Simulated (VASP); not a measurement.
A run of VASP 6.6.1 is set up as follows.

INCAR

```
SYSTEM = RbTlS
PREC = Accurate
ENCUT = 500
EDIFF = 1E-6
ISMEAR = 0
SIGMA = 0.15
LREAL = .False.
LASPH = .True.
NELM = 120
ALGO = Normal
ISIF = 2
LWAVE = .False.
LCHARG = .True.
GGA = PE
LELF = .True.
LVHAR = .True.
NBANDS = 37
GGA_COMPAT = .False.
```

File KPOINTS:

```
Automatic mesh
0
Gamma
  3 3 2
  0 0 0
```

The input POSCAR:

```
RbTlS
1.0
    5.4093239183      0.0000000000      0.0000000000
    0.0000000000      5.4093239183      0.0000000000
    0.0000000000      0.0000000000      7.5764578460
Rb Tl S
2 2 2
Direct
    0.5000000000      0.5000000000      0.0000000000
    0.0000000000      0.0000000000      0.0000000000
    0.5000000000      0.5000000000      0.5000000000
    0.0000000000      0.0000000000      0.5000000000
    0.5000000000      0.0000000000      0.2605137909
    0.0000000000      0.5000000000      0.7394862091
```

Potentials or basis: VASP PAW PBE potentials, release 64 (Rb_sv, Tl_d, S).

Command:

```console
$ cat potpaw_PBE.64/Rb_sv/POTCAR potpaw_PBE.64/Tl_d/POTCAR potpaw_PBE.64/S/POTCAR > POTCAR
$ mpirun -np 1 vasp_std > vasp.out
```

Task: What does it give for the band gap on the k mesh?

Result: 0.90 eV (least direct gap 1.28 eV).

Task: What does it give for the largest force?

Result: 0.005 eV/Å.

Task: Estimate the pressure.

Result: 0.0 GPa.

Forces on the atoms (eV/Å):
```
Rb   0.000  0.000  0.000
Rb   0.000  0.000  0.000
Tl   0.000  0.000  0.000
Tl   0.000  0.000  0.000
S    0.000  0.000  0.005
S    0.000  0.000 -0.005
```

Caveat: spin-orbit coupling is left out, which moves the levels of the heavy elements. A k mesh can miss the band edges.

Timing: the PBE single point behind this (6 atoms in its input) took 74 s (wall time) on one MPI rank of Intel Xeon 8481C. The host was shared with other jobs.
